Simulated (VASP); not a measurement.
Here is a VASP 6.6.1 calculation.

Contents of INCAR:

```
SYSTEM = CoSn
ALGO = Fast
EDIFF = 1E-6
ENCUT = 520
GGA = PE
ISIF = 2
ISMEAR = 0
LASPH = .TRUE.
LCHARG = .TRUE.
LELF = .TRUE.
LREAL = .FALSE.
LVHAR = .TRUE.
LWAVE = .FALSE.
NBANDS = 44
NELM = 60
PREC = Accurate
SIGMA = 0.15
```

Contents of KPOINTS:

```
k-points
0
G
  12 12 12
  0 0 0
```

POSCAR

```
CoSn
1.0
    4.8728582061      0.0000000000      0.0000000000
   -2.4364291030      4.2200189955      0.0000000000
    0.0000000000      0.0000000000      4.5687106922
Co Sn
3 3
Direct
    0.0000000000      0.5000000000      0.0000000000
    0.5000000000      0.5000000000      0.0000000000
    0.5000000000      0.0000000000      0.0000000000
    0.6666666667      0.3333333333      0.5000000000
    0.3333333333      0.6666666667      0.5000000000
    0.0000000000      0.0000000000      0.0000000000
```

Potentials or basis: VASP PAW PBE potentials, release 64 (Co, Sn_d).

Command:

```console
$ cat potpaw_PBE.64/Co/POTCAR potpaw_PBE.64/Sn_d/POTCAR > POTCAR
$ mpirun -np 1 vasp_std > vasp.out
```

Task: Estimate the pressure.

Result: 19.1 GPa.

Task: Predict the band gap on the k mesh.

Result: Zero (an odd number of electrons rules out a gap without spin polarisation).

Stress tensor (GPa, compression positive):
```
31.92  0.00  0.00
 0.00 31.92  0.00
 0.00  0.00 -6.46
```

Caveat: the cell differs from its parent crystal (strain -0.080 along x and y, +0.080 along z); the cell stands under pressure; spin-orbit coupling is left out, which moves the levels of the heavy elements; the run has no spin polarisation. Spin polarisation is off, so any magnetic state and its effect on volume and gap are missing.

Cost: the PBE single point behind this (6 atoms in its input) needed 9.5 min on one MPI rank of Intel Xeon Platinum 8375C (Ice Lake). The host was shared, so the time is rough.
